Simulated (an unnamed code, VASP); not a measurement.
**Two plane-wave programs on SiGe**

```
Si Ge
1.0
     3.82986    0.00000    0.00000
    -1.91493    3.31676    0.00000
     0.00000    0.00000    6.32652
Si Ge
2 2
Direct
  0.66667 0.33333 0.87455
  0.33333 0.66667 0.37455
  0.66667 0.33333 0.50045
  0.33333 0.66667 0.00045
```

Alike in both runs: task single point; functional PBEsol; k mesh 12 × 12 × 6; occupations gaussian, width 0.03 eV; no spin polarisation.

|  | VASP | unnamed code |
| --- | --- | --- |
| version | VASP 6.6.1 | unnamed code |
| potentials or method | VASP PAW PBE potentials, release 64 (Si, Ge_d) | scalar-relativistic, plane waves, PAW |
| plane-wave cutoff (eV) | 520 | 420 |
| valence electrons in the cell | 36 | 36 |

|  | VASP | unnamed code | unnamed code less VASP |
| --- | --- | --- | --- |
| gap on the k mesh at the Fermi level (eV) | 0.25 | 0.25 | 0.000 |
| least direct gap on the mesh (eV) | 0.56 | 0.56 | -0.005 |
| pressure (GPa) | 5.0 | 5.0 | +0.02 |
| rms of the force components (eV/Å) | 0.014 | 0.014 | +0.0001 |

VASP's potentials were made for PBE, not for PBEsol, and the unnamed code warns of the same on its side. Atom by atom the forces differ by 0.000 eV/Å (rms over components). The functional is the same, so the differences come from potentials, cutoffs and numerics.

How long it took:

- unnamed code: 14 s of wall time on 1 thread of an Intel Xeon Platinum 8259CL (Skylake/Cascade Lake), started by `dft run input.yaml --threads 1 --pin off --max-ram 2048MiB --backend cpu --events-out ev --progress --plain --runs-dir out`.

Each time is that of a single run on a host shared with other jobs, which can slow it. A run may also have computed things that aren't shown. The unnamed code was a development build. These times show the scale of the cost.
